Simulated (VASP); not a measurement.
Runs of VASP 6.6.1 on Zr. The structure is that of space group Im-3m (No. 229), or close to it. The cells are those of the table. This isn't the form of Zr at room conditions, which is hcp.

| level | cell | k mesh | cutoff (eV) | gap on the mesh (eV) | pressure (GPa) |
| --- | --- | --- | --- | --- | --- |
| r2SCAN | a = 3.020 Å, angles 109.5°, 1 atom | 16 × 16 × 16 | 550 | none | 7.9 |
| PBE | a = 3.018 Å, angles 109.5°, 1 atom | 16 × 16 × 16 | 500 | none | 7.6 |
| PBE | a = 2.979, b = 3.146 Å, angles 110.6, 108.3, 110.6°, 1 atom | 15 × 15 × 15 | 500 | none | 7.3 |
| PBE | a = 3.060 Å, angles 109.5°, 1 atom | 16 × 16 × 16 | 500 | none | (a) |

Alike in all rows: task single point; potentials or basis VASP PAW PBE potentials, release 64 (Zr_sv); no spin polarisation; smearing gaussian 0.1 eV.

Problem. Estimate the missing entries.

Solution. (a) 3.3.

Caveats: the cell stands under pressure; the PAW data sets were made with another functional, which shifts forces and pressure a little (at least some runs).

A k mesh can miss the band edges, and the runs leave out spin-orbit coupling on Zr.

A gap of «none» marks levels without a gap at the run's occupations.

Wall-clock times: PBE single point (3 runs), 38 to 72 s each; r2SCAN single point, 2.5 min. They ran on one MPI rank of Intel Xeon 8259CL. Launch command: `mpirun -np 1 vasp_std > vasp.out`. The times give a sense of scale, and aren't a controlled comparison. The hosts were shared with other jobs, which can slow a run.
